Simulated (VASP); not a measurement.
TaO2, 6 atoms in the cell. It takes space group P4_2/mnm (No. 136, tetragonal). The conventional cell has a = 5.007 Å, b = 5.007 Å, c = 2.876 Å, α = 90.00°, β = 90.00°, γ = 90.00°. Within 2.7 Å of Ta (site symmetry mmm) lie 6 O at 2.02 to 2.09 Å. O (site symmetry m2m) has 3 Ta at 2.02 to 2.09 Å within 2.7 Å. 

| Property | Result |
| --- | --- |
| Program | VASP 6.6.1 |
| Task | single point |
| Functional | PBEsol |
| Potentials or basis | VASP PAW PBE potentials, release 64 (Ta_pv, O) |
| Cutoff | 520 eV |
| k mesh | 4 × 4 × 6 |
| Occupations | gaussian, width 0.1 eV |
| Spin | collinear spin |
| Starting moments | [1.0, 1.0, 0.0, 0.0, 0.0, 0.0] μB |
| Dipole correction | no |
| Further INCAR settings | ALGO = Normal; EDIFF = 1e-06; NBANDS = 36 |

Potentials or basis: VASP PAW PBE potentials, release 64 (Ta_pv, O).

The run is started by

```console
$ cat potpaw_PBE.64/Ta_pv/POTCAR potpaw_PBE.64/O/POTCAR > POTCAR
$ mpirun -np 1 vasp_std > vasp.out
```

Hardware: 1 thread of Intel(R) Xeon(R) 6975P-C (Granite Rapids), on a shared host.

Q: Estimate the wall time of this run.

A: Run time: 62 s on 1 thread of Intel(R) Xeon(R) 6975P-C (Granite Rapids), on a shared host, peak memory 0.26 GiB. Counts: scf iterations 16, k points 24.
